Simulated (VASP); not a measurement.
# Y2LuN3 (P6/mmm) in VASP: single point with PBE

Aim: the single point of Y2LuN3 with PBE.

Program: VASP 6.6.1. These are calculated values, not measurements. Logs are shortened: lines on timing, memory, paths and dates and some standing lists are left out, and cuts for length are marked.

**1. The cell of the first run**

The structure is hexagonal, space group P6/mmm (No. 191). Conventional cell: a = 5.326 Å, b = 5.326 Å, c = 4.074 Å, α = 90.00°, β = 90.00°, γ = 120.00°. Y (site symmetry -6m2) has 6 N at 2.55 Å and 3 Lu at 3.08 Å and 3 Y at 3.08 Å within 3.4 Å. Within 4.1 Å of Lu (site symmetry 6/mmm) lie 6 Y at 3.08 Å and 12 N at 3.35 Å and 2 Lu at 4.07 Å. N (site symmetry mmm) has 4 Y at 2.55 Å and 4 N at 2.66 Å and 4 Lu at 3.35 Å within 3.4 Å.

The cell was generated, and may not be a known phase.

**2. Single point, PBE**

INCAR reads:

```
ALGO = Normal
EDIFF = 1E-6
ENCUT = 600
GGA = PE
GGA_COMPAT = F
ISIF = 2
ISMEAR = 0
LASPH = T
LCHARG = F
LREAL = F
LWAVE = F
NBANDS = 40
NELM = 120
PREC = Accurate
SIGMA = 0.1
```

KPOINTS reads:

```
k-points
0
Gamma
  6 6 4
```

POSCAR reads:

```
Y2LuN3
1.0
    5.3263367600      0.0000000000      0.0000000000
   -2.6631683800      4.6127429500      0.0000000000
    0.0000000000      0.0000000000      4.0743792300
Y Lu N
2 1 3
Direct
    0.6666666700      0.3333333300      0.0000000000
    0.3333333300      0.6666666700      0.0000000000
    0.0000000000      0.0000000000      0.0000000000
    0.5000000000      0.0000000000      0.5000000000
    0.5000000000      0.5000000000      0.5000000000
    0.0000000000      0.5000000000      0.5000000000
```

Potentials or basis: VASP PAW PBE potentials, release 64 (Y_sv, Lu, N).

Command:

```sh
> cat potpaw_PBE.64/Y_sv/POTCAR potpaw_PBE.64/Lu/POTCAR potpaw_PBE.64/N/POTCAR > POTCAR
> mpirun -np 1 vasp_std > vasp.out
```

OUTCAR:

```text
EDIFF = 1E-6
   ENCUT = 600
   GGA = PE
   ISIF = 2
   ISMEAR = 0
   LASPH = T
   LREAL = F
   NELM = 120
   PREC = Accurate

 ion  position               nearest neighbor table
   1  0.667  0.333  0.000-   6 2.55   6 2.55   4 2.55   4 2.55   5 2.55   5 2.55   3 3.08   2 3.08
                             2 3.08   3 3.08   3 3.08   2 3.08
   2  0.333  0.667  0.000-   6 2.55   6 2.55   4 2.55   4 2.55   5 2.55   5 2.55   3 3.08   1 3.08
                             1 3.08   3 3.08   3 3.08   1 3.08
   3  0.000  0.000  0.000-   1 3.08   2 3.08   1 3.08   2 3.08   1 3.08   2 3.08
   4  0.500  0.000  0.500-   1 2.55   2 2.55   1 2.55   2 2.55
   5  0.500  0.500  0.500-   1 2.55   2 2.55   1 2.55   2 2.55
   6  0.000  0.500  0.500-   1 2.55   2 2.55   1 2.55   2 2.55

  LATTYP: Found a hexagonal cell.
 ALAT       =     5.3263367600
 C/A-ratio  =     0.7649496105

  Lattice vectors:

 A1 = (   5.3263367600,   0.0000000000,   0.0000000000)
 A2 = (  -2.6631683800,   4.6127429500,   0.0000000000)
 A3 = (   0.0000000000,   0.0000000000,   4.0743792300)

Analysis of symmetry for initial positions (statically):
=====================================================================
 Subroutine PRICEL returns:
 Original cell was already a primitive cell.

 Routine SETGRP: Setting up the symmetry group for a
 hexagonal supercell.

 Subroutine GETGRP returns: Found 24 space group operations
 (whereof 24 operations were pure point group operations)
 out of a pool of 24 trial point group operations.

The static configuration has the point symmetry D_6h.

Analysis of symmetry for dynamics (positions and initial velocities):
=====================================================================
 Subroutine PRICEL returns:
 Original cell was already a primitive cell.

 Routine SETGRP: Setting up the symmetry group for a
 hexagonal supercell.

 Subroutine GETGRP returns: Found 24 space group operations
 (whereof 24 operations were pure point group operations)
 out of a pool of 24 trial point group operations.

The dynamic configuration has the point symmetry D_6h.

 Subroutine INISYM returns: Found 24 space group operations
 (whereof 24 operations are pure point group operations),
 and found     1 'primitive' translations

----------------------------------------------------------------------------------------

                                     Primitive cell

  volume of cell :     100.1035

  direct lattice vectors                    reciprocal lattice vectors
     5.326336760  0.000000000  0.000000000     0.187746296  0.108395375  0.000000000
    -2.663168380  4.612742950  0.000000000     0.000000000  0.216790749  0.000000000
     0.000000000  0.000000000  4.074379230     0.000000000  0.000000000  0.245436162

  length of vectors
     5.326336760  5.326336766  4.074379230     0.216790749  0.216790749  0.245436162

  position of ions in fractional coordinates (direct lattice)
     0.666666670  0.333333330  0.000000000
     0.333333330  0.666666670  0.000000000
     0.000000000  0.000000000  0.000000000
     0.500000000  0.000000000  0.500000000
     0.500000000  0.500000000  0.500000000
     1.000000000  0.500000000  0.500000000

  ion indices of the primitive-cell ions
   primitive index   ion index
                 1           1
                 2           2
                 3           3
                 4           4
                 5           5
                 6           6

----------------------------------------------------------------------------------------

 KPOINTS: k-points

Automatic generation of k-mesh.
 Grid dimensions read from file:
 generate k-points for:    6    6    4

 Generating k-lattice:

  Cartesian coordinates                     Fractional coordinates (reciprocal lattice)
     0.031291049  0.018065896  0.000000000     0.166666667 -0.000000000  0.000000000
     0.000000000  0.036131792  0.000000000     0.000000000  0.166666667  0.000000000
     0.000000000  0.000000000  0.061359040     0.000000000  0.000000000  0.250000000

  Length of vectors
     0.036131792  0.036131792  0.061359040

  Shift w.r.t. Gamma in fractional coordinates (k-lattice)
     0.000000000  0.000000000  0.000000000

 Subroutine IBZKPT returns following result:
 ===========================================

 Found     21 irreducible k-points:

 Following reciprocal coordinates:
            Coordinates               Weight
  0.000000  0.000000  0.000000      1.000000
  0.166667  0.000000  0.000000      6.000000
  0.333333  0.000000  0.000000      6.000000
  0.500000 -0.000000  0.000000      3.000000
  0.166667  0.166667  0.000000      6.000000
  0.333333  0.166667  0.000000     12.000000
[... 13 lines left out ...]
  0.333333  0.166667  0.500000     12.000000
  0.333333  0.333333  0.500000      2.000000
   k-points           NKPTS =     21   k-points in BZ     NKDIM =     21   number of bands    NBANDS=     40
   number of dos      NEDOS =    301   number of ions     NIONS =      6
   total plane-waves  NPLWV =  82944
   dimension x,y,z NGX =    48 NGY =   48 NGZ =   36
   dimension x,y,z NGXF=    96 NGYF=   96 NGZF=   72
   ions per type =               2   1   3
   NGX,Y,Z   is equivalent  to a cutoff of  14.98, 14.98, 14.69 a.u.
   NGXF,Y,Z  is equivalent  to a cutoff of  29.96, 29.96, 29.38 a.u.
 SYSTEM =  unknown system
   PREC   = accura    normal or accurate (medium, high low for compatibility)
   ISTART =      0    job   : 0-new  1-cont  2-samecut
   ICHARG =      2    charge: 1-file 2-atom 10-const
   ISPIN  =      1    spin polarized calculation?
   LNONCOLLINEAR =      F non collinear calculations
   LSORBIT =      F    spin-orbit coupling
   LASPH  =      T    aspherical Exc in radial PAW
   ENCUT  =  600.0 eV  44.10 Ry    6.64 a.u.  10.64 10.64  8.14*2*pi/ulx,y,z
   NELM   =    120;   NELMIN=  2; NELMDL= -5     # of ELM steps
   EDIFF  = 0.1E-05   stopping-criterion for ELM
   LREAL  =      F    real-space projection
   EDIFFG = 0.1E-04   stopping-criterion for IOM
   NSW    =      0    number of steps for IOM
   IBRION =     -1    ionic relax: 0-MD 1-quasi-New 2-CG
   NFREE  =      0    steps in history (QN), initial steepest desc. (CG)
   ISIF   =      2    stress and relaxation
   ISYM   =      2    0-nonsym 1-usesym 2-fastsym
   POTIM  = 0.5000    time-step for ionic-motion
   TEBEG  =    0.0;   TEEND  =   0.0 temperature during run
   PSTRESS=    0.0 pullay stress
   NELECT =      62.0000    total number of electrons
   NUPDOWN=      -1.0000    fix difference up-down
   EMIN   =  10.00;   EMAX   =-10.00  energy-range for DOS
   EFERMI =   0.00;   METHOD = LEGACY
   ISMEAR =     0;   SIGMA  =   0.10  broadening in eV -4-tet -1-fermi 0-gaus
   EFERMI_NEDOS =   21; number of points for ismear=-14 and -15
   IALGO  =     38    algorithm
   IMIX   =      4    mixing-type and parameters
     AMIX     =   0.40;   BMIX     =  1.00
     AMIX_MAG =   1.60;   BMIX_MAG =  1.00
  volume/ion in A,a.u.               =      16.68       112.59
  Fermi-wavevector in a.u.,A,eV,Ry     =   1.395476  2.637067 26.495339  1.947352
  Thomas-Fermi vector in A             =   2.518924
   LORBIT       =      0    0 simple, 1 ext, 2 COOP (PROOUT), +10 PAW based schemes
   GGA     = PE    functional components
   LHFCALC =     F    Hartree Fock is set to
   AEXX    =    0.0000 exact exchange contribution
   IVDW    =     0    specifies the selected vdW correction
   LEPSILON=     F    determine dielectric tensor
   LRPA    =     F    only Hartree local field effects (RPA)
 non-spin polarized calculation
 Gauss-broadening in eV      SIGMA  =   0.10
  energy-cutoff  :      600.00
  volume of cell :      100.10
 maximum number of plane-waves:      3377
 NGX is ok and might be reduce to    48
   NGX = 21   NGY = 21   NGZ = 17

 number of electron      62.0000000 magnetization

 Free energy of the ion-electron system (eV)
  ---------------------------------------------------
  ext. energy  EPLUGINS =         0.00000000
  ---------------------------------------------------
  free energy    TOTEN  =       -39.03280502 eV

  energy without entropy =      -39.00891002  energy(sigma->0) =      -39.02085752

 E-fermi :   3.8177     XC(G=0): -10.9175

 val. band max:        3.7319472697   @ k =   0.3333   0.1667   0.0000
 cond. band min:       3.8236383630   @ k =   0.3333   0.0000   0.0000
 fundamental gap:      0.0916910933
 Fermi energy:         3.8176812084

 k-point     1 :       0.0000    0.0000    0.0000
  band No.  band energies     occupation
      1     -53.4971      2.00000
      2     -38.0528      2.00000
      3     -37.8452      2.00000
      4     -24.1891      2.00000
      5     -24.1891      2.00000
      6     -24.1582      2.00000
[... 32 lines left out ...]
     39       6.5807      0.00000
     40       6.7420      0.00000

 k-point     2 :       0.1667    0.0000    0.0000
  band No.  band energies     occupation
      1     -53.4971      2.00000
      2     -38.0412      2.00000
      3     -37.8578      2.00000
      4     -24.1917      2.00000
      5     -24.1845      2.00000
      6     -24.1579      2.00000
[... 32 lines left out ...]
     39       6.4356      0.00000
     40       6.8169      0.00000

 k-point     3 :       0.3333    0.0000    0.0000
  band No.  band energies     occupation
      1     -53.4971      2.00000
      2     -38.0110      2.00000
      3     -37.8901      2.00000
      4     -24.1968      2.00000
      5     -24.1737      2.00000
      6     -24.1573      2.00000
[... 32 lines left out ...]
     39       6.5533      0.00000
     40       7.6055      0.00000

 k-point     4 :       0.5000   -0.0000    0.0000
  band No.  band energies     occupation
      1     -53.4970      2.00000
      2     -37.9864      2.00000
      3     -37.9156      2.00000
      4     -24.1994      2.00000
      5     -24.1677      2.00000
      6     -24.1570      2.00000
[... 32 lines left out ...]
     39       7.1036      0.00000
     40       8.8365      0.00000
[... 643 lines left out ...]
     39       7.8597      0.00000
     40       8.0631      0.00000

 k-point    20 :       0.3333    0.1667    0.5000
  band No.  band energies     occupation
      1     -53.4963      2.00000
      2     -37.9800      2.00000
      3     -37.9104      2.00000
      4     -24.1961      2.00000
      5     -24.1890      2.00000
      6     -24.1688      2.00000
[... 32 lines left out ...]
     39       7.7976      0.00000
     40       8.3627      0.00000

 k-point    21 :       0.3333    0.3333    0.5000
  band No.  band energies     occupation
      1     -53.4963      2.00000
      2     -37.9455      2.00000
      3     -37.9455      2.00000
      4     -24.1959      2.00000
      5     -24.1775      2.00000
      6     -24.1775      2.00000
[... 32 lines left out ...]
     39       7.7373      0.00000
     40       8.3027      0.00000

------------------------ aborting loop because EDIFF is reached ----------------------------------------

  FORCE on cell =-STRESS in cart. coord.  units (eV):
  Direction    XX          YY          ZZ          XY          YZ          ZX
  --------------------------------------------------------------------------------------
  -------------------------------------------------------------------------------------
  Total        9.0073897      9.0073897    -25.2802684      0.0000000     -0.0000000      0.0000000
  in kB      144.1651239    144.1651244   -404.6158938      0.0000000     -0.0000000      0.0000000
  external PRESSURE =     -38.7618818 kB  Pullay stress =       0.0000000 kB

 VOLUME and BASIS-vectors are now :
 -----------------------------------------------------------------------------
  energy-cutoff  :      600.00
  volume of cell :      100.10
      direct lattice vectors                 reciprocal lattice vectors
     5.326336760  0.000000000  0.000000000     0.187746296  0.108395375  0.000000000
    -2.663168380  4.612742950  0.000000000     0.000000000  0.216790749  0.000000000
     0.000000000  0.000000000  4.074379230     0.000000000  0.000000000  0.245436162

 POSITION                                       TOTAL-FORCE (eV/Angst)
 -----------------------------------------------------------------------------------
      2.66317      1.53758      0.00000         0.000000     -0.000000      0.000000
     -0.00000      3.07516      0.00000        -0.000000      0.000000      0.000000
      0.00000      0.00000      0.00000         0.000000      0.000000      0.000000
      2.66317      0.00000      2.03719         0.000000      0.000000      0.000000
      1.33158      2.30637      2.03719        -0.000000      0.000000      0.000000
     -1.33158      2.30637      2.03719         0.000000      0.000000      0.000000
 -----------------------------------------------------------------------------------
    total drift:                                0.000000     -0.000000     -0.000000

  FREE ENERGIE OF THE ION-ELECTRON SYSTEM (eV)
  ---------------------------------------------------
  free  energy   TOTEN  =       -39.0328050173 eV

  energy  without entropy=      -39.0089100235  energy(sigma->0) =      -39.02085752
```

It took 3.3 min on 1 thread of Intel Xeon 8481C, shared host; peak memory 0.35 GiB.

Results:

| Property | Result |
| --- | --- |
| Free energy | -39.0328 eV |
| Pressure | -3.9 GPa |
| Band gap on the k mesh | zero (bands 31 and 32 overlap by 1.12 eV) |

Caveat: the k points lie up to 0.39 Å⁻¹ apart, too coarse for converged energies and pressures of a metal; spin-orbit coupling is left out, which moves the levels of the heavy elements.

The gap in the log of VASP goes by the Fermi energy; the results here count the filled bands.